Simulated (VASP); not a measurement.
# GaN in VASP: single point with PBE

Aim: the single point of GaN with PBE.

Program: VASP 6.6.1. These are calculated values, not measurements. Logs are shortened: lines on timing, memory, paths and dates and some standing lists are left out, and cuts for length are marked.

## Step 1: The cell of the first run

The cell holds a slab with vacuum, 20 atoms: a = 3.187 Å, b = 4.507 Å, c = 29.341 Å, α = 90.00°, β = 90.00°, γ = 90.00°.

## Step 2: Single point, PBE

Input file INCAR:

```
SYSTEM = GaN
ALGO = Normal
DIPOL = 0.5 0.5 0.500
EDIFF = 1E-6
ENCUT = 520
GGA = PE
IDIPOL = 3
ISIF = 2
ISMEAR = 0
LASPH = .True.
LCHARG = .False.
LDIPOL = .True.
LREAL = Auto
LWAVE = .False.
NBANDS = 106
NELM = 80
PREC = Accurate
SIGMA = 0.05
```

Input file KPOINTS:

```
k-points
0
Gamma
  9 7 1
  0 0 0
```

Input file POSCAR:

```
GaN
1.0
    3.1869311219      0.0000000000      0.0000000000
    0.0000000000      4.5070012150      0.0000000000
    0.0000000000      0.0000000000     29.3411900487
Ga N
10 10
Direct
    0.0000000000      0.0000000000      0.2556133540
    0.5000000000      0.5000000000      0.3099214976
    0.0000000000      0.0000000000      0.3642296411
    0.5000000000      0.5000000000      0.4185377847
    0.0000000000      0.0000000000      0.4728459282
    0.5000000000      0.5000000000      0.5271540718
    0.0000000000      0.0000000000      0.5814622153
    0.5000000000      0.5000000000      0.6357703589
    0.0000000000      0.0000000000      0.6900785024
    0.5000000000      0.5000000000      0.7443866460
    0.0000000000      0.2500000000      0.3099214976
    0.5000000000      0.7500000000      0.2556133540
    0.0000000000      0.2500000000      0.4185377847
    0.5000000000      0.7500000000      0.3642296411
    0.0000000000      0.2500000000      0.5271540718
    0.5000000000      0.7500000000      0.4728459282
    0.0000000000      0.2500000000      0.6357703589
    0.5000000000      0.7500000000      0.5814622153
    0.0000000000      0.2500000000      0.7443866460
    0.5000000000      0.7500000000      0.6900785024
```

Potentials or basis: VASP PAW PBE potentials, release 64 (Ga_d, N).

Command:

```bash
$ cat potpaw_PBE.64/Ga_d/POTCAR potpaw_PBE.64/N/POTCAR > POTCAR
$ mpirun -np 1 vasp_std > vasp.out
```

OUTCAR:

```text
SYSTEM = GaN
   EDIFF = 1E-6
   ENCUT = 520
   GGA = PE
   ISIF = 2
   ISMEAR = 0
   LASPH = .True.
   LREAL = Auto
   NELM = 80
   PREC = Accurate

 ion  position               nearest neighbor table
   1  0.000  0.000  0.256-  12 1.95  12 1.95  11 1.95
   2  0.500  0.500  0.310-  14 1.95  11 1.95  11 1.95  12 1.95
   3  0.000  0.000  0.364-  11 1.95  14 1.95  14 1.95  13 1.95
   4  0.500  0.500  0.419-  16 1.95  13 1.95  13 1.95  14 1.95
   5  0.000  0.000  0.473-  13 1.95  16 1.95  16 1.95  15 1.95
   6  0.500  0.500  0.527-  18 1.95  15 1.95  15 1.95  16 1.95
   7  0.000  0.000  0.581-  15 1.95  18 1.95  18 1.95  17 1.95
   8  0.500  0.500  0.636-  20 1.95  17 1.95  17 1.95  18 1.95
   9  0.000  0.000  0.690-  17 1.95  20 1.95  20 1.95  19 1.95
  10  0.500  0.500  0.744-  19 1.95  19 1.95  20 1.95
  11  0.000  0.250  0.310-   3 1.95   2 1.95   2 1.95   1 1.95
  12  0.500  0.750  0.256-   1 1.95   1 1.95   2 1.95
  13  0.000  0.250  0.419-   5 1.95   4 1.95   4 1.95   3 1.95
  14  0.500  0.750  0.364-   2 1.95   3 1.95   3 1.95   4 1.95
  15  0.000  0.250  0.527-   7 1.95   6 1.95   6 1.95   5 1.95
  16  0.500  0.750  0.473-   4 1.95   5 1.95   5 1.95   6 1.95
  17  0.000  0.250  0.636-   9 1.95   8 1.95   8 1.95   7 1.95
  18  0.500  0.750  0.581-   6 1.95   7 1.95   7 1.95   8 1.95
  19  0.000  0.250  0.744-  10 1.95  10 1.95   9 1.95
  20  0.500  0.750  0.690-   8 1.95   9 1.95   9 1.95  10 1.95

  LATTYP: Found a simple orthorhombic cell.
 ALAT       =     3.1869311219
 B/A-ratio  =     1.4142135624
 C/A-ratio  =     9.2067223691

  Lattice vectors:

 A1 = (   3.1869311219,   0.0000000000,   0.0000000000)
 A2 = (   0.0000000000,   4.5070012150,   0.0000000000)
 A3 = (   0.0000000000,   0.0000000000,  29.3411900487)

Analysis of symmetry for initial positions (statically):
=====================================================================
 Subroutine PRICEL returns:
 Original cell was already a primitive cell.

 Routine SETGRP: Setting up the symmetry group for a
 simple orthorhombic supercell.

 Subroutine GETGRP returns: Found  4 space group operations
 (whereof  2 operations were pure point group operations)
 out of a pool of  8 trial point group operations.

The static configuration has the point symmetry C_1h.
 The point group associated with its full space group is C_2v.

Analysis of symmetry for dynamics (positions and initial velocities):
=====================================================================
 Subroutine PRICEL returns:
 Original cell was already a primitive cell.

 Routine SETGRP: Setting up the symmetry group for a
 simple orthorhombic supercell.

 Subroutine GETGRP returns: Found  4 space group operations
 (whereof  2 operations were pure point group operations)
 out of a pool of  8 trial point group operations.

The dynamic configuration has the point symmetry C_1h.
 The point group associated with its full space group is C_2v.

 Subroutine INISYM returns: Found  4 space group operations
 (whereof  2 operations are pure point group operations),
 and found     1 'primitive' translations

----------------------------------------------------------------------------------------

                                     Primitive cell

  volume of cell :     421.4423

  direct lattice vectors                    reciprocal lattice vectors
     3.186931122  0.000000000  0.000000000     0.313781491  0.000000000  0.000000000
     0.000000000  4.507001215  0.000000000     0.000000000  0.221877020  0.000000000
     0.000000000  0.000000000 29.341190049     0.000000000  0.000000000  0.034081781

  length of vectors
     3.186931122  4.507001215 29.341190049     0.313781491  0.221877020  0.034081781

  position of ions in fractional coordinates (direct lattice)
     0.000000000  0.000000000  0.255613354
     0.500000000  0.500000000  0.309921498
     0.000000000  0.000000000  0.364229641
     0.500000000  0.500000000  0.418537785
     0.000000000  0.000000000  0.472845928
     0.500000000  0.500000000  0.527154072
[... 12 lines left out ...]
     0.000000000  0.250000000  0.744386646
     0.500000000  0.750000000  0.690078502

  ion indices of the primitive-cell ions
   primitive index   ion index
                 1           1
                 2           2
                 3           3
                 4           4
                 5           5
                 6           6
[... 12 lines left out ...]
                19          19
                20          20

----------------------------------------------------------------------------------------

 KPOINTS: k-points

Automatic generation of k-mesh.
 Grid dimensions read from file:
 generate k-points for:    9    7    1

 Generating k-lattice:

  Cartesian coordinates                     Fractional coordinates (reciprocal lattice)
     0.034864610  0.000000000  0.000000000     0.111111111  0.000000000  0.000000000
     0.000000000  0.031696717  0.000000000     0.000000000  0.142857143  0.000000000
     0.000000000  0.000000000  0.034081781     0.000000000  0.000000000  1.000000000

  Length of vectors
     0.034864610  0.031696717  0.034081781

  Shift w.r.t. Gamma in fractional coordinates (k-lattice)
     0.000000000  0.000000000  0.000000000

 Subroutine IBZKPT returns following result:
 ===========================================

 Found     20 irreducible k-points:

 Following reciprocal coordinates:
            Coordinates               Weight
  0.000000  0.000000  0.000000      1.000000
  0.111111  0.000000  0.000000      2.000000
  0.222222  0.000000  0.000000      2.000000
  0.333333  0.000000  0.000000      2.000000
  0.444444  0.000000  0.000000      2.000000
  0.000000  0.142857  0.000000      2.000000
[... 12 lines left out ...]
  0.333333  0.428571  0.000000      4.000000
  0.444444  0.428571  0.000000      4.000000
   k-points           NKPTS =     20   k-points in BZ     NKDIM =     20   number of bands    NBANDS=    106
   number of dos      NEDOS =    301   number of ions     NIONS =     20
   total plane-waves  NPLWV = 193536
   dimension x,y,z NGX =    24 NGY =   36 NGZ =  224
   dimension x,y,z NGXF=    48 NGYF=   72 NGZF=  448
   ions per type =              10  10
   NGX,Y,Z   is equivalent  to a cutoff of  12.52, 13.28, 12.69 a.u.
   NGXF,Y,Z  is equivalent  to a cutoff of  25.04, 26.56, 25.38 a.u.
 SYSTEM =  GaN
   PREC   = accura    normal or accurate (medium, high low for compatibility)
   ISTART =      0    job   : 0-new  1-cont  2-samecut
   ICHARG =      2    charge: 1-file 2-atom 10-const
   ISPIN  =      1    spin polarized calculation?
   LNONCOLLINEAR =      F non collinear calculations
   LSORBIT =      F    spin-orbit coupling
   LASPH  =      T    aspherical Exc in radial PAW
   ENCUT  =  520.0 eV  38.22 Ry    6.18 a.u.   5.93  8.38 54.56*2*pi/ulx,y,z
   NELM   =     80;   NELMIN=  2; NELMDL= -5     # of ELM steps
   EDIFF  = 0.1E-05   stopping-criterion for ELM
   LREAL  =      T    real-space projection
   EDIFFG = 0.1E-04   stopping-criterion for IOM
   NSW    =      0    number of steps for IOM
[... 5 lines left out ...]
   TEBEG  =    0.0;   TEEND  =   0.0 temperature during run
   PSTRESS=    0.0 pullay stress
   NELECT =     180.0000    total number of electrons
   NUPDOWN=      -1.0000    fix difference up-down
   EMIN   =  10.00;   EMAX   =-10.00  energy-range for DOS
   EFERMI =   0.00;   METHOD = LEGACY
   ISMEAR =     0;   SIGMA  =   0.05  broadening in eV -4-tet -1-fermi 0-gaus
   EFERMI_NEDOS =   21; number of points for ismear=-14 and -15
   IALGO  =     38    algorithm
   IMIX   =      4    mixing-type and parameters
     AMIX     =   0.40;   BMIX     =  1.00
     AMIX_MAG =   1.60;   BMIX_MAG =  1.00
  volume/ion in A,a.u.               =      21.07       142.20
  Fermi-wavevector in a.u.,A,eV,Ry     =   1.232877  2.329799 20.680650  1.519985
  Thomas-Fermi vector in A             =   2.367629
   LORBIT       =      0    0 simple, 1 ext, 2 COOP (PROOUT), +10 PAW based schemes
   GGA     = PE    functional components
   LHFCALC =     F    Hartree Fock is set to
   AEXX    =    0.0000 exact exchange contribution
   IVDW    =     0    specifies the selected vdW correction
   LEPSILON=     F    determine dielectric tensor
   LRPA    =     F    only Hartree local field effects (RPA)
 non-spin polarized calculation
 Gauss-broadening in eV      SIGMA  =   0.05
  energy-cutoff  :      520.00
  volume of cell :      421.44
 maximum number of plane-waves:     11402
 NGX is ok and might be reduce to    24

 dipolmoment           0.000000      0.000000      0.000000 electrons x Angstroem

 number of electron     179.9999989 magnetization

 dipolmoment           0.000000      0.000000     -0.000000 electrons x Angstroem

 Free energy of the ion-electron system (eV)
  ---------------------------------------------------
  ext. energy  EPLUGINS =         0.00000000
  ---------------------------------------------------
  free energy    TOTEN  =      -117.50097172 eV

  energy without entropy =     -117.50097172  energy(sigma->0) =     -117.50097172

 E-fermi :   0.8378     XC(G=0):  -6.9320

 val. band max:        0.5579213008   @ k =   0.0000   0.0000   0.0000
 cond. band min:       1.4649823285   @ k =   0.0000   0.0000   0.0000
 fundamental gap:      0.9070610277
 Fermi energy:         0.8378150689

 k-point     1 :       0.0000    0.0000    0.0000
  band No.  band energies     occupation
      1     -15.5623      2.00000
      2     -15.3393      2.00000
      3     -15.0820      2.00000
      4     -14.8624      2.00000
      5     -14.6933      2.00000
      6     -14.5945      2.00000
[... 94 lines left out ...]
    101       6.2293      0.00000
    102       6.3505      0.00000

 k-point     2 :       0.1111    0.0000    0.0000
  band No.  band energies     occupation
      1     -15.4742      2.00000
      2     -15.2618      2.00000
      3     -15.0225      2.00000
      4     -14.8242      2.00000
      5     -14.6728      2.00000
      6     -14.5866      2.00000
[... 1879 lines left out ...]
    101       7.3054      0.00000
    102       7.3431      0.00000

 k-point    20 :       0.4444    0.4286    0.0000
  band No.  band energies     occupation
      1     -14.7324      2.00000
      2     -14.7108      2.00000
      3     -14.6612      2.00000
      4     -14.6532      2.00000
      5     -14.6028      2.00000
      6     -14.6018      2.00000
[... 94 lines left out ...]
    101       6.9538      0.00000
    102       7.0407      0.00000
 [bands above 102 left out]

------------------------ aborting loop because EDIFF is reached ----------------------------------------

 vacuum level on the upper side and lower side of the slab       (xc-potential included)        -0.148        -0.148

  FORCE on cell =-STRESS in cart. coord.  units (eV):
  Direction    XX          YY          ZZ          XY          YZ          ZX
  --------------------------------------------------------------------------------------
  -------------------------------------------------------------------------------------
  Total        3.6323358      1.0360280      4.8271706      0.0000000      0.0000000      0.0000000
  in kB       13.8088812      3.9386192     18.3512289      0.0000000      0.0000000      0.0000000
  external PRESSURE =      12.0329098 kB  Pullay stress =       0.0000000 kB

 VOLUME and BASIS-vectors are now :
 -----------------------------------------------------------------------------
  energy-cutoff  :      520.00
  volume of cell :      421.44
      direct lattice vectors                 reciprocal lattice vectors
     3.186931122  0.000000000  0.000000000     0.313781491  0.000000000  0.000000000
     0.000000000  4.507001215  0.000000000     0.000000000  0.221877020  0.000000000
     0.000000000  0.000000000 29.341190049     0.000000000  0.000000000  0.034081781

 POSITION                                       TOTAL-FORCE (eV/Angst)
 -----------------------------------------------------------------------------------
      0.00000      0.00000      7.50000         0.000000     -2.348766      1.191062
      1.59347      2.25350      9.09347         0.000000      0.440694     -0.513074
      0.00000      0.00000     10.68693         0.000000     -0.285499      0.006478
      1.59347      2.25350     12.28040         0.000000      0.077591     -0.043866
      0.00000      0.00000     13.87386         0.000000     -0.024603      0.001869
      1.59347      2.25350     15.46733         0.000000     -0.024603     -0.001869
[... 12 lines left out ...]
      0.00000      1.12675     21.84119         0.000000      1.425427      0.947363
      1.59347      3.38025     20.24772         0.000000      0.648751      0.427944
 -----------------------------------------------------------------------------------
    total drift:                                0.000000      0.017876      0.000000

  FREE ENERGIE OF THE ION-ELECTRON SYSTEM (eV)
  ---------------------------------------------------
  free  energy   TOTEN  =      -117.5009717202 eV

  energy  without entropy=     -117.5009717202  energy(sigma->0) =     -117.50097172

 vacuum level on the upper side and lower side of the slab         5.689         5.689
```

Wall time 50 min (1 thread of Oxide Virtual Turin-like, shared host); peak memory 0.75 GiB.

Results:

```
Free energy            : -117.5010 eV
Largest force          : 2.634 eV/Å
Band gap on the k mesh : 0.91 eV
```

Forces on the atoms (eV/Å):
```
Ga   0.000 -2.349  1.191
Ga   0.000  0.441 -0.513
Ga   0.000 -0.285  0.006
Ga   0.000  0.078 -0.044
Ga   0.000 -0.025  0.002
Ga   0.000 -0.025 -0.002
Ga   0.000  0.078  0.044
Ga   0.000 -0.285 -0.006
Ga   0.000  0.441  0.513
Ga   0.000 -2.349 -1.191
N    0.000  0.649 -0.428
N    0.000  1.425 -0.947
N    0.000  0.020 -0.058
N    0.000  0.046  0.298
N    0.000  0.001 -0.050
N    0.000  0.001  0.050
N    0.000  0.046 -0.298
N    0.000  0.020  0.058
N    0.000  1.425  0.947
N    0.000  0.649  0.428
```

Levels at points of the mesh, in eV from the valence-band top:
| k point | band 87 | band 88 | band 89 | band 90 | band 91 | band 92 | band 93 | band 94 |
| --- | --- | --- | --- | --- | --- | --- | --- | --- |
| (0.00, 0.00, 0.00) | -0.05 | -0.05 | -0.04 | 0.00 | 0.91 | 1.27 | 2.51 | 3.42 |
